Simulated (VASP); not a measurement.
Input of a VASP 6.6.1 run:

Contents of INCAR:

```
SYSTEM = TaF3
ALGO = Normal ; EDIFF = 1E-6
ENCUT = 600 ; GGA = PE
GGA_COMPAT = .FALSE. ; ISIF = 2
ISMEAR = -1 ; LASPH = .TRUE.
LCHARG = .FALSE. ; LREAL = .FALSE.
LWAVE = .FALSE. ; NBANDS = 24
NELM = 120 ; PREC = Accurate
SIGMA = 0.1
```

The input KPOINTS:

```
k-points
0
G
  3 3 3
  0 0 0
```

File POSCAR:

```
TaF3
1.0
    3.9012000000      0.0000000000      0.0000000000
    0.0000000000      3.9012000000      0.0000000000
    0.0000000000      0.0000000000      3.9012000000
Ta F
1 3
Direct
   -0.0028132431      0.0000850360      0.0012874187
    0.5154635625      0.0019810233      0.0024198381
   -0.0105439885      0.4910811474     -0.0150891166
    0.0218738710      0.0061281991      0.5004075290
```

Potentials or basis: VASP PAW PBE potentials, release 64 (Ta_pv, F).

Run with:

```bash
$ cat potpaw_PBE.64/Ta_pv/POTCAR potpaw_PBE.64/F/POTCAR > POTCAR
$ mpirun -np 1 vasp_std > vasp.out
```

**Question.** What does it give for the pressure?

**Answer.** 27.8 GPa.

**Question.** Predict the band gap on the k mesh.

**Answer.** Zero (band 16 reaches 5.86 eV, above the bottom of band 17 at 3.73 eV).

**Question.** What does it give for the largest force?

**Answer.** 3.034 eV/Å.

Stress tensor (GPa, compression positive):
```
28.29 -0.10 -0.02
-0.10 27.96 -0.13
-0.02 -0.13 27.15
```

Caveat: the k points lie up to 0.54 Å⁻¹ apart; spin-orbit coupling is left out, which moves the levels of the heavy elements; forces of over 1 eV/Å act on the atoms, so gaps and moduli don't describe the material at rest.

Time and hardware: the PBE single point behind this (4 atoms in its input) took 19 s on one MPI rank of Intel Xeon 6975P-C (Granite Rapids). The host was shared, so the time is rough.
